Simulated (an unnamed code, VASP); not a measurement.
Sn2PbS3 in VASP and in the unnamed code

```xyz
6
Lattice="3.6148 -6.2537 0.0171 3.6148 6.2537 0.0171 -2.3938 0.0000 3.4602" Properties=species:S:1:pos:R:3 pbc="T T T"
Sn    2.3726   -4.1836    0.1139
Sn    2.3726    4.1836    0.1139
Pb    2.3847    0.0000    0.1733
S     1.2982    2.1376    2.1062
S     4.7637    0.0000    2.0494
S     1.2982   -2.1376    2.1062
```

Alike in both runs: functional PBE; k mesh 8 × 8 × 12; occupations gaussian, width 0.1 eV; no spin polarisation.

The unnamed code relaxed the structure, and its values are those at the end. VASP's run is a single point on that final structure, the one shown.

|  | VASP | unnamed code |
| --- | --- | --- |
| version | VASP 6.6.1 | unnamed code |
| potentials or method | VASP PAW PBE potentials, release 64 (Sn_d, Pb_d, S) | scalar-relativistic, plane waves, PAW |
| plane-wave cutoff (eV) | 520 | 420 |
| valence electrons in the cell | 60 | 60 |

```csv
,VASP,unnamed code,unnamed code less VASP
gap on the k mesh at the Fermi level (eV),0.05,0.05,0.000
least direct gap on the mesh (eV),0.05,0.05,0.000
pressure (GPa),-0.1,0.0,+0.05
rms of the force components (eV/Å),0.004,0.003,-0.0013
```

Spin-orbit coupling is off throughout.

Run times:

- unnamed code: 8.6 min of wall time on 1 thread of an Intel Xeon at 2.5 GHz (Skylake/Cascade Lake), started by `dft run input.yaml --threads 1 --pin off --max-ram 2560MiB --backend cpu --events-out ev --progress --plain --runs-dir out`.

Each time is that of a single run on a host shared with other jobs, which can slow it. The unnamed code's time covers its whole relaxation, of 2 steps. The unnamed code was a development build. These times show the scale of the cost.
